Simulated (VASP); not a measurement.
# MgI2 (R3m) in VASP: notebook

MgI2 is run at these levels: r2SCAN; tasks: single point.

All numbers are computed with VASP 6.6.1; they aren't measurements. Logs are shortened: lines on timing, memory, paths and dates and some standing lists are left out, and cuts for length are marked.

## Step 1: The cell of the first run

The structure is trigonal, space group R3m (No. 160). The conventional cell has a = 4.055 Å, b = 4.055 Å, c = 21.113 Å, α = 90.00°, β = 90.00°, γ = 120.00°. Mg (site symmetry 3m) has 6 I at 2.97 Å and 6 Mg at 4.05 Å within 4.1 Å. I (site symmetry 3m) has 3 Mg at 2.97 Å and 10 I at 3.66 to 4.11 Å within 4.2 Å. Within 4.2 Å of I (site symmetry 3m) lie 3 Mg at 2.97 Å and 10 I at 3.66 to 4.11 Å.

## Step 2: Single point, r2SCAN (uniaxial z strain -3.0%)

POSCAR

```
MgI2
1.0
    2.0274773836      1.1705646132      7.0377607660
   -2.0274773836      1.1705646132      7.0377607660
    0.0000000000     -2.3411292264      7.0377607660
Mg I
1 2
Direct
   -0.0000200682     -0.0000200682     -0.0000200682
    0.4200218872      0.4200218872      0.4200218872
    0.2466648478      0.2466648478      0.2466648478
```

INCAR.step1

```
SYSTEM = MgI2
ALGO = Normal
EDIFF = 1E-4
ENCUT = 520
GGA = PE
ISMEAR = 0
LASPH = .TRUE.
LCHARG = .FALSE.
LREAL = .FALSE.
LWAVE = .TRUE.
NBANDS = 15
NELM = 100
PREC = Accurate
SIGMA = 0.01
```

INCAR.step2

```
SYSTEM = MgI2
ALGO = Normal
EDIFF = 1E-7
ENCUT = 520
ISIF = 2
ISMEAR = 0
ISTART = 1
LASPH = .TRUE.
LCHARG = .FALSE.
LMIXTAU = .TRUE.
LREAL = .FALSE.
LWAVE = .FALSE.
METAGGA = R2SCAN
NBANDS = 15
NELM = 100
PREC = Accurate
SIGMA = 0.01
```

KPOINTS

```
k-points
0
G
  8 8 8
  0 0 0
```

Potentials or basis: VASP PAW PBE potentials, release 64 (Mg, I).

The run is started by

```bash
cat potpaw_PBE.64/Mg/POTCAR potpaw_PBE.64/I/POTCAR > POTCAR
cp INCAR.step1 INCAR
mpirun -np 1 vasp_std > vasp.out
cp INCAR.step2 INCAR
mpirun -np 1 vasp_std > vasp.out
```

OUTCAR:

```text
SYSTEM = MgI2
   EDIFF = 1E-7
   ENCUT = 520
   ISIF = 2
   ISMEAR = 0
   ISTART = 1
   LASPH = .TRUE.
   LREAL = .FALSE.
   METAGGA = R2SCAN
   NELM = 100
   PREC = Accurate

 ion  position               nearest neighbor table
   1  1.000  1.000  1.000-   3 2.97   3 2.97   3 2.97   2 2.97   2 2.97   2 2.97
   2  0.420  0.420  0.420-   1 2.97   1 2.97   1 2.97
   3  0.247  0.247  0.247-   1 2.97   1 2.97   1 2.97

  LATTYP: Found a trigonal (rhomboedric) cell.
 ALAT       =     7.4169375523
 COS(alpha) =     0.8505510777

  Lattice vectors:

 A1 = (   2.0274773836,   1.1705646132,   7.0377607660)
 A2 = (  -2.0274773836,   1.1705646132,   7.0377607660)
 A3 = (   0.0000000000,  -2.3411292264,   7.0377607660)

Analysis of symmetry for initial positions (statically):
=====================================================================
 Subroutine PRICEL returns:
 Original cell was already a primitive cell.

 Routine SETGRP: Setting up the symmetry group for a
 trigonal (rhombohedral) supercell.

 Subroutine GETGRP returns: Found  6 space group operations
 (whereof  6 operations were pure point group operations)
 out of a pool of 12 trial point group operations.

The static configuration has the point symmetry C_3v.

Analysis of symmetry for dynamics (positions and initial velocities):
=====================================================================
 Subroutine PRICEL returns:
 Original cell was already a primitive cell.

 Routine SETGRP: Setting up the symmetry group for a
 trigonal (rhombohedral) supercell.

 Subroutine GETGRP returns: Found  6 space group operations
 (whereof  6 operations were pure point group operations)
 out of a pool of 12 trial point group operations.

The dynamic configuration has the point symmetry C_3v.

 Subroutine INISYM returns: Found  6 space group operations
 (whereof  6 operations are pure point group operations),
 and found     1 'primitive' translations

----------------------------------------------------------------------------------------

                                     Primitive cell

  volume of cell :     100.2160

  direct lattice vectors                    reciprocal lattice vectors
     2.027477384  1.170564613  7.037760766     0.246611875  0.142381433  0.047363550
    -2.027477384  1.170564613  7.037760766    -0.246611875  0.142381433  0.047363550
     0.000000000 -2.341129226  7.037760766     0.000000000 -0.284762865  0.047363550

  length of vectors
     7.416937552  7.416937552  7.416937552     0.288674896  0.288674896  0.288674896

  position of ions in fractional coordinates (direct lattice)
     0.999979932  0.999979932  0.999979932
     0.420021887  0.420021887  0.420021887
     0.246664848  0.246664848  0.246664848

  ion indices of the primitive-cell ions
   primitive index   ion index
                 1           1
                 2           2
                 3           3

----------------------------------------------------------------------------------------

 KPOINTS: k-points

Automatic generation of k-mesh.
 Grid dimensions read from file:
 generate k-points for:    8    8    8

 Generating k-lattice:

  Cartesian coordinates                     Fractional coordinates (reciprocal lattice)
     0.030826484  0.017797679  0.005920444     0.125000000 -0.000000000  0.000000000
    -0.030826484  0.017797679  0.005920444    -0.000000000  0.125000000  0.000000000
     0.000000000 -0.035595358  0.005920444     0.000000000  0.000000000  0.125000000

  Length of vectors
     0.036084362  0.036084362  0.036084362

  Shift w.r.t. Gamma in fractional coordinates (k-lattice)
     0.000000000  0.000000000  0.000000000

 Subroutine IBZKPT returns following result:
 ===========================================

 Found     65 irreducible k-points:

 Following reciprocal coordinates:
            Coordinates               Weight
  0.000000  0.000000  0.000000      1.000000
  0.125000  0.000000 -0.000000      6.000000
  0.250000  0.000000 -0.000000      6.000000
  0.375000  0.000000  0.000000      6.000000
  0.500000  0.000000 -0.000000      3.000000
  0.125000  0.125000 -0.000000      6.000000
[... 16 lines left out ...]
  0.250000  0.125000  0.125000      6.000000
  0.375000  0.125000  0.125000      6.000000
 [... further k-points ...]
   k-points           NKPTS =     65   k-points in BZ     NKDIM =     65   number of bands    NBANDS=     15
   number of dos      NEDOS =    301   number of ions     NIONS =      3
   total plane-waves  NPLWV = 175616
   dimension x,y,z NGX =    56 NGY =   56 NGZ =   56
   dimension x,y,z NGXF=   112 NGYF=  112 NGZF=  112
   ions per type =               1   2
   NGX,Y,Z   is equivalent  to a cutoff of  12.55, 12.55, 12.55 a.u.
   NGXF,Y,Z  is equivalent  to a cutoff of  25.10, 25.10, 25.10 a.u.
 SYSTEM =  MgI2
   PREC   = accura    normal or accurate (medium, high low for compatibility)
   ISTART =      1    job   : 0-new  1-cont  2-samecut
   ICHARG =      0    charge: 1-file 2-atom 10-const
   ISPIN  =      1    spin polarized calculation?
   LNONCOLLINEAR =      F non collinear calculations
   LSORBIT =      F    spin-orbit coupling
   LASPH  =      T    aspherical Exc in radial PAW
   ENCUT  =  520.0 eV  38.22 Ry    6.18 a.u.  13.79 13.79 13.79*2*pi/ulx,y,z
   NELM   =    100;   NELMIN=  2; NELMDL=  0     # of ELM steps
   EDIFF  = 0.1E-06   stopping-criterion for ELM
   LREAL  =      F    real-space projection
   EDIFFG = 0.1E-05   stopping-criterion for IOM
   NSW    =      0    number of steps for IOM
   IBRION =     -1    ionic relax: 0-MD 1-quasi-New 2-CG
   NFREE  =      0    steps in history (QN), initial steepest desc. (CG)
   ISIF   =      2    stress and relaxation
   ISYM   =      2    0-nonsym 1-usesym 2-fastsym
   POTIM  = 0.5000    time-step for ionic-motion
   TEBEG  =    0.0;   TEEND  =   0.0 temperature during run
   PSTRESS=    0.0 pullay stress
   NELECT =      16.0000    total number of electrons
   NUPDOWN=      -1.0000    fix difference up-down
   EMIN   =  10.00;   EMAX   =-10.00  energy-range for DOS
   EFERMI =   0.00;   METHOD = LEGACY
   ISMEAR =     0;   SIGMA  =   0.01  broadening in eV -4-tet -1-fermi 0-gaus
   EFERMI_NEDOS =   21; number of points for ismear=-14 and -15
   IALGO  =     38    algorithm
   IMIX   =      4    mixing-type and parameters
     AMIX     =   0.40;   BMIX     =  1.00
     AMIX_MAG =   1.60;   BMIX_MAG =  1.00
  volume/ion in A,a.u.               =      33.41       225.43
  Fermi-wavevector in a.u.,A,eV,Ry     =   0.888115  1.678294 10.731567  0.788748
  Thomas-Fermi vector in A             =   2.009502
   LORBIT       =      0    0 simple, 1 ext, 2 COOP (PROOUT), +10 PAW based schemes
   METAGGA = R2SCAN    functional components
   LHFCALC =     F    Hartree Fock is set to
   AEXX    =    0.0000 exact exchange contribution
   IVDW    =     0    specifies the selected vdW correction
   LEPSILON=     F    determine dielectric tensor
   LRPA    =     F    only Hartree local field effects (RPA)
 non-spin polarized calculation
 Gauss-broadening in eV      SIGMA  =   0.01
  energy-cutoff  :      520.00
  volume of cell :      100.22
 maximum number of plane-waves:      2722
   NGX = 27   NGY = 27   NGZ = 27

 number of electron      16.0000000 magnetization

 Free energy of the ion-electron system (eV)
  ---------------------------------------------------
  ext. energy  EPLUGINS =         0.00000000
  ---------------------------------------------------
  free energy    TOTEN  =       -56.36786647 eV

  energy without entropy =      -56.36786647  energy(sigma->0) =      -56.36786647

 E-fermi :   2.7049     XC(G=0):  -8.7171

 val. band max:        2.6636633327   @ k =   0.5000   0.5000   0.5000
 cond. band min:       5.9348758619   @ k =  -0.3750   0.1250   0.1250
 fundamental gap:      3.2712125292
 Fermi energy:         2.7048946934

 k-point     1 :       0.0000    0.0000    0.0000
  band No.  band energies     occupation
      1     -10.1824      2.00000
      2      -9.3950      2.00000
      3      -1.6421      2.00000
      4       2.1546      2.00000
      5       2.1546      2.00000
      6       2.3795      2.00000
      7       2.4979      2.00000
      8       2.4979      2.00000
      9       6.1513      0.00000
     10       8.9201      0.00000
     11       9.7392      0.00000
     12       9.7392      0.00000
     13       9.7977      0.00000
     14      11.5317      0.00000
     15      11.5317      0.00000

 k-point     2 :       0.1250    0.0000   -0.0000
  band No.  band energies     occupation
      1     -10.0922      2.00000
      2      -9.3310      2.00000
      3      -1.5005      2.00000
      4       1.3639      2.00000
      5       1.8264      2.00000
      6       2.0182      2.00000
      7       2.3613      2.00000
      8       2.5328      2.00000
      9       6.7428      0.00000
     10       9.0015      0.00000
     11       9.4317      0.00000
     12      10.0181      0.00000
     13      10.1300      0.00000
     14      10.6034      0.00000
     15      11.2967      0.00000

 k-point     3 :       0.2500    0.0000   -0.0000
  band No.  band energies     occupation
      1      -9.8567      2.00000
      2      -9.1693      2.00000
      3      -1.1290      2.00000
      4       0.0280      2.00000
      5       0.8055      2.00000
      6       1.7269      2.00000
      7       2.0560      2.00000
      8       2.5090      2.00000
      9       7.0128      0.00000
     10       7.8438      0.00000
     11       9.2828      0.00000
     12       9.9003      0.00000
     13      10.4083      0.00000
     14      11.4357      0.00000
     15      11.8169      0.00000
[... 343 lines left out ...]
 k-point    23 :       0.2500    0.1250    0.1250
  band No.  band energies     occupation
      1     -10.0571      2.00000
      2      -9.3807      2.00000
      3      -1.3437      2.00000
      4       1.2735      2.00000
      5       1.9055      2.00000
      6       2.0175      2.00000
      7       2.2421      2.00000
      8       2.3621      2.00000
      9       6.8727      0.00000
     10       9.0272      0.00000
     11       9.3324      0.00000
     12       9.9616      0.00000
     13      10.2490      0.00000
     14      10.6359      0.00000
     15      11.2112      0.00000

 k-point    24 :       0.3750    0.1250    0.1250
  band No.  band energies     occupation
      1      -9.8156      2.00000
      2      -9.2252      2.00000
      3      -0.9966      2.00000
      4       0.0341      2.00000
      5       0.9184      2.00000
      6       1.7244      2.00000
      7       2.0588      2.00000
      8       2.1372      2.00000
      9       6.8640      0.00000
     10       7.8868      0.00000
     11       9.1728      0.00000
     12      10.3789      0.00000
     13      10.4232      0.00000
     14      11.2810      0.00000
     15      11.9752      0.00000

 [... further k-points ...]

------------------------ aborting loop because EDIFF is reached ----------------------------------------

  FORCE on cell =-STRESS in cart. coord.  units (eV):
  Direction    XX          YY          ZZ          XY          YZ          ZX
  --------------------------------------------------------------------------------------
  -------------------------------------------------------------------------------------
  Total        0.4363362      0.4363362      0.9533986      0.0000000      0.0000000     -0.0000000
  in kB        6.9758103      6.9758103     15.2422102      0.0000000      0.0000000     -0.0000000
  external PRESSURE =       9.7312769 kB  Pullay stress =       0.0000000 kB

 VOLUME and BASIS-vectors are now :
 -----------------------------------------------------------------------------
  energy-cutoff  :      520.00
  volume of cell :      100.22
      direct lattice vectors                 reciprocal lattice vectors
     2.027477384  1.170564613  7.037760766     0.246611875  0.142381433  0.047363550
    -2.027477384  1.170564613  7.037760766    -0.246611875  0.142381433  0.047363550
     0.000000000 -2.341129226  7.037760766     0.000000000 -0.284762865  0.047363550

 POSITION                                       TOTAL-FORCE (eV/Angst)
 -----------------------------------------------------------------------------------
      0.00000      0.00000     21.11286         0.000000     -0.000000     -0.000729
      0.00000      0.00000      8.86804         0.000000     -0.000000     -0.049015
      0.00000      0.00000      5.20790         0.000000      0.000000      0.049744
 -----------------------------------------------------------------------------------
    total drift:                                0.000000     -0.000000     -0.000129

  FREE ENERGIE OF THE ION-ELECTRON SYSTEM (eV)
  ---------------------------------------------------
  free  energy   TOTEN  =       -56.3678664672 eV

  energy  without entropy=      -56.3678664672  energy(sigma->0) =      -56.36786647
```

Run time: 34 min. Hardware: 1 thread of Intel Xeon 8259CL, shared host; peak memory 0.52 GiB.

What came out:

- Free energy: -56.3679 eV
- Pressure: 1.0 GPa
- Largest force: 0.050 eV/Å
- Band gap on the k mesh: 3.27 eV (least direct gap 3.61 eV)

Forces on the atoms (eV/Å):
```
Mg   0.000  0.000 -0.001
I    0.000  0.000 -0.049
I    0.000  0.000  0.050
```

Stress tensor (GPa, compression positive):
```
0.70 0.00 0.00
0.00 0.70 0.00
0.00 0.00 1.52
```

Levels at points of the mesh, in eV from the valence-band top:
```
           k point  band 6  band 7  band 8  band 9  band 10  band 11
(0.00, 0.00, 0.00)   -0.28   -0.17   -0.17    3.49     6.26     7.08
(0.50, 0.00, 0.00)   -1.28   -0.99   -0.33    3.27     4.10     5.88
(0.50, 0.50, 0.00)   -1.53   -0.88   -0.67    3.80     4.21     6.03
(0.50, 0.50, 0.50)   -0.64    0.00    0.00    4.28     6.03     7.00
```

Caveat: the cell differs from its parent crystal (uniaxial z strain -3.0%); the PAW data sets were made with another functional, which shifts forces and pressure a little; spin-orbit coupling is left out, which moves the levels of the heavy elements. A k mesh can miss the band edges.

[end of part 1 of 2]
